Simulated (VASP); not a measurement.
# Co (P6_3/mmc) in VASP: a series of runs

Runs on Co. Level: LDA. Tasks: single point.

Everything below comes from runs of VASP 6.6.1. Logs are shortened: lines on timing, memory, paths and dates and some standing lists are left out, and cuts for length are marked.

### Step 1. The cell of the first run

The structure is hexagonal, space group P6_3/mmc (No. 194). Conventional cell: a = 2.400 Å, b = 2.400 Å, c = 3.866 Å, α = 90.00°, β = 90.00°, γ = 120.00°. Within 3.1 Å of Co (site symmetry -6m2) lie 12 Co at 2.38 to 2.40 Å.

### Step 2. Single point, LDA

File INCAR:

```
SYSTEM = Co
PREC = Accurate
ENCUT = 600
EDIFF = 1E-6
ISMEAR = 1
SIGMA = 0.3
LREAL = .False.
LASPH = .True.
NELM = 120
ALGO = Normal
ISIF = 2
LWAVE = .False.
LCHARG = .False.
NBANDS = 16
GGA_COMPAT = .False.
```

File KPOINTS:

```
regular mesh
0
Gamma
  15 15 8
  0 0 0
```

File POSCAR:

```
Co
1.0
    2.3995686430      0.0000000000      0.0000000000
   -1.1997843215      2.0780874030      0.0000000000
    0.0000000000      0.0000000000      3.8656883379
Co
2
Direct
    0.3333333333      0.6666666667      0.2500000000
    0.6666666667      0.3333333333      0.7500000000
```

Potentials or basis: VASP PAW LDA potentials, release 64 (Co).

Started as:

```console
$ cat potpaw_LDA.64/Co/POTCAR > POTCAR
$ mpirun -np 1 vasp_std > vasp.out
```

OUTCAR:

```text
SYSTEM = Co
   PREC = Accurate
   ENCUT = 600
   EDIFF = 1E-6
   ISMEAR = 1
   LREAL = .False.
   LASPH = .True.
   NELM = 120
   ISIF = 2

 ion  position               nearest neighbor table
   1  0.333  0.667  0.250-   2 2.38   2 2.38   2 2.38   2 2.38   2 2.38   2 2.38
   2  0.667  0.333  0.750-   1 2.38   1 2.38   1 2.38   1 2.38   1 2.38   1 2.38

  LATTYP: Found a hexagonal cell.
 ALAT       =     2.3995686430
 C/A-ratio  =     1.6109930213

  Lattice vectors:

 A1 = (   2.3995686430,   0.0000000000,   0.0000000000)
 A2 = (  -1.1997843215,   2.0780874030,   0.0000000000)
 A3 = (   0.0000000000,   0.0000000000,   3.8656883379)

Analysis of symmetry for initial positions (statically):
=====================================================================
 Subroutine PRICEL returns:
 Original cell was already a primitive cell.

 Routine SETGRP: Setting up the symmetry group for a
 hexagonal supercell.

 Subroutine GETGRP returns: Found 24 space group operations
 (whereof 12 operations were pure point group operations)
 out of a pool of 24 trial point group operations.

The static configuration has the point symmetry D_3d.
 The point group associated with its full space group is D_6h.

Analysis of symmetry for dynamics (positions and initial velocities):
=====================================================================
 Subroutine PRICEL returns:
 Original cell was already a primitive cell.

 Routine SETGRP: Setting up the symmetry group for a
 hexagonal supercell.

 Subroutine GETGRP returns: Found 24 space group operations
 (whereof 12 operations were pure point group operations)
 out of a pool of 24 trial point group operations.

The dynamic configuration has the point symmetry D_3d.
 The point group associated with its full space group is D_6h.

 Subroutine INISYM returns: Found 24 space group operations
 (whereof 12 operations are pure point group operations),
 and found     1 'primitive' translations

----------------------------------------------------------------------------------------

                                     Primitive cell

  volume of cell :      19.2763

  direct lattice vectors                    reciprocal lattice vectors
     2.399568643  0.000000000  0.000000000     0.416741568  0.240605857  0.000000000
    -1.199784321  2.078087403  0.000000000     0.000000000  0.481211713  0.000000000
     0.000000000  0.000000000  3.865688338     0.000000000  0.000000000  0.258686141

  length of vectors
     2.399568643  2.399568643  3.865688338     0.481211714  0.481211713  0.258686141

  position of ions in fractional coordinates (direct lattice)
[... 77 lines left out ...]
   ENCUT  =  600.0 eV  44.10 Ry    6.64 a.u.   4.79  4.79  7.72*2*pi/ulx,y,z
   NELM   =    120;   NELMIN=  2; NELMDL= -5     # of ELM steps
   EDIFF  = 0.1E-05   stopping-criterion for ELM
   LREAL  =      F    real-space projection
   EDIFFG = 0.1E-04   stopping-criterion for IOM
   NSW    =      0    number of steps for IOM
   IBRION =     -1    ionic relax: 0-MD 1-quasi-New 2-CG
   NFREE  =      0    steps in history (QN), initial steepest desc. (CG)
   ISIF   =      2    stress and relaxation
   ISYM   =      2    0-nonsym 1-usesym 2-fastsym
   POTIM  = 0.5000    time-step for ionic-motion
   TEBEG  =    0.0;   TEEND  =   0.0 temperature during run
   PSTRESS=    0.0 pullay stress
   NELECT =      18.0000    total number of electrons
   NUPDOWN=      -1.0000    fix difference up-down
   EMIN   =  10.00;   EMAX   =-10.00  energy-range for DOS
   EFERMI =   0.00;   METHOD = LEGACY
   ISMEAR =     1;   SIGMA  =   0.30  broadening in eV -4-tet -1-fermi 0-gaus
   EFERMI_NEDOS =   21; number of points for ismear=-14 and -15
   IALGO  =     38    algorithm
   IMIX   =      4    mixing-type and parameters
     AMIX     =   0.40;   BMIX     =  1.00
     AMIX_MAG =   1.60;   BMIX_MAG =  1.00
  volume/ion in A,a.u.               =       9.64        65.04
  Fermi-wavevector in a.u.,A,eV,Ry     =   1.600139  3.023824 34.836969  2.560445
  Thomas-Fermi vector in A             =   2.697322
   LORBIT       =      0    0 simple, 1 ext, 2 COOP (PROOUT), +10 PAW based schemes
   GGA     = CA    functional components
   LHFCALC =     F    Hartree Fock is set to
   AEXX    =    0.0000 exact exchange contribution
   IVDW    =     0    specifies the selected vdW correction
   LEPSILON=     F    determine dielectric tensor
   LRPA    =     F    only Hartree local field effects (RPA)
 non-spin polarized calculation
 Methfessel and Paxton  Order N= 1 SIGMA  =   0.30
  energy-cutoff  :      600.00
  volume of cell :       19.28
 maximum number of plane-waves:       657
 NGX is ok and might be reduce to    20

 number of electron      18.0000002 magnetization

 Free energy of the ion-electron system (eV)
  ---------------------------------------------------
  ext. energy  EPLUGINS =         0.00000000
  ---------------------------------------------------
  free energy    TOTEN  =       -16.07946111 eV

  energy without entropy =      -16.06850145  energy(sigma->0) =      -16.07580789

 E-fermi :  11.7709     XC(G=0): -14.4630

 val. band max:       11.7666953270   @ k =   0.3333   0.3333   0.1250
 cond. band min:      11.7748850505   @ k =   0.4000   0.2000   0.2500
 fundamental gap:      0.0081897235
 Fermi energy:        11.7708865387

 k-point     1 :       0.0000    0.0000    0.0000
  band No.  band energies     occupation
      1       2.1780      2.00000
      2       6.4140      2.00000
      3       9.6235      2.00000
      4       9.6496      2.00000
      5       9.6496      2.00000
      6      10.0610      2.00000
[... 433 lines left out ...]
      3       7.4830      2.00000
      4       8.5823      2.00000
      5       9.2387      2.00000
      6       9.5116      2.00000
[... 8 lines left out ...]
     15      24.4312      0.00000
     16      26.4944      0.00000

 [... further k-points ...]
[... 5 lines left out ...]
  --------------------------------------------------------------------------------------
  -------------------------------------------------------------------------------------
  Total       -0.2379222     -0.2379222     -0.2151975      0.0000000      0.0000000      0.0000000
  in kB      -19.7752414    -19.7752414    -17.8864469      0.0000000      0.0000000      0.0000000
  external PRESSURE =     -19.1456432 kB  Pullay stress =       0.0000000 kB

 VOLUME and BASIS-vectors are now :
 -----------------------------------------------------------------------------
  energy-cutoff  :      600.00
  volume of cell :       19.28
      direct lattice vectors                 reciprocal lattice vectors
     2.399568643  0.000000000  0.000000000     0.416741568  0.240605857  0.000000000
    -1.199784321  2.078087403  0.000000000     0.000000000  0.481211713  0.000000000
     0.000000000  0.000000000  3.865688338     0.000000000  0.000000000  0.258686141

 POSITION                                       TOTAL-FORCE (eV/Angst)
 -----------------------------------------------------------------------------------
     -0.00000      1.38539      0.96642         0.000000     -0.000000      0.000000
      1.19978      0.69270      2.89927        -0.000000      0.000000      0.000000
 -----------------------------------------------------------------------------------
    total drift:                                0.000000     -0.000000     -0.000000

  FREE ENERGIE OF THE ION-ELECTRON SYSTEM (eV)
  ---------------------------------------------------
  free  energy   TOTEN  =       -16.0794611095 eV

  energy  without entropy=      -16.0685014482  energy(sigma->0) =      -16.07580789
```

Wall time 22 s (1 thread of Intel Xeon 8481C, shared host); peak memory 0.16 GiB.

What came out:

- Free energy: -16.0795 eV
- Pressure: -1.9 GPa
- Band gap on the k mesh: zero (bands 9 and 10 overlap by 1.74 eV)

Caveat: the run has no spin polarisation. Spin polarisation is off, so any magnetic state and its effect on volume and gap are missing.

### Step 3. Single point, LDA

File INCAR:

```
  ALGO = Normal
  EDIFF = 1E-6
  ENCUT = 600
  GGA_COMPAT = F
  ISIF = 2
  ISMEAR = -1
  LASPH = T
  LCHARG = F
  LREAL = F
  LWAVE = F
  NBANDS = 16
  NELM = 120
  PREC = Accurate
  SIGMA = 0.1
```

File KPOINTS:

```
k-points
0
Gamma
  16 16 9
```

POSCAR is that of step 2.

Potentials or basis: VASP PAW LDA potentials, release 64 (Co).

Started as:

```console
$ cat potpaw_LDA.64/Co/POTCAR > POTCAR
$ mpirun -np 1 vasp_std > vasp.out
```

Wall time 26 s (1 thread of Intel Xeon 8481C, shared host); peak memory 0.16 GiB.

The run converged. Its results:

```yaml
Free_energy: -16.1608 eV
Pressure: -1.0 GPa
Band_gap_on_the_k_mesh: zero (bands 9 and 10 overlap by 1.72 eV)
```

Levels at points of the mesh, in eV from the Fermi level:
```csv
k point,band 6,band 7,band 8,band 9,band 10,band 11,band 12,band 13
"(0.00, 0.00, 0.00)",-1.70,-1.70,-1.28,-1.28,-0.07,0.12,0.12,7.94
"(0.50, 0.00, 0.00)",-2.07,-1.65,0.28,0.42,0.48,2.16,4.35,10.88
```

Caveat: the run has no spin polarisation.
